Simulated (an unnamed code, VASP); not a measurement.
**One calculation of AgBr, two programs**

```
Ag Br
1.0
     0.00000    2.88605    2.94377
     2.88605    0.00000    2.94377
     2.88605    2.88605    0.00000
Ag Br
1 1
Direct
  0.50000 0.50000 0.50000
  0.00000 0.00000 0.00000
```

Change from the starting cell: zz strain of +2 %.

Alike in both runs: task single point; functional PBE; k mesh 7 × 7 × 7; occupations fermi-dirac, width 0.03 eV; no spin polarisation.

```csv
,VASP,unnamed code
version,VASP 6.6.1,unnamed code
potentials or method,"VASP PAW PBE potentials, release 64 (Ag, Br), cutoff 500 eV","all-electron LAPW, scalar-relativistic"
```

|  | VASP | unnamed code | unnamed code less VASP |
| --- | --- | --- | --- |
| pressure (GPa) | 0.6 | 0.7 | +0.04 |
| traceless stress, the component that is largest in VASP (GPa) | -0.33 | -0.33 | -0.003 |

The unnamed code ran all-electron here, and VASP with PAW potentials.

Time and hardware:

|  | VASP | unnamed code |
| --- | --- | --- |
| wall time | not given | 9.4 s |
| run on | 1 core | 1 thread |
| processor | Intel Xeon Platinum 8375C (Ice Lake) | Intel Xeon 6975P-C (Granite Rapids) |
| launch command | `mpirun -np 1 vasp_std > vasp.out` | `dft run input.yaml --threads 1 --pin off --max-ram 3072MiB --backend cpu --events-out ev --progress --plain --runs-dir out` |

Each run was timed once on a shared host, so it is rough. A time includes anything else that the run computed. The unnamed code was a development build. These times show the scale of the cost.
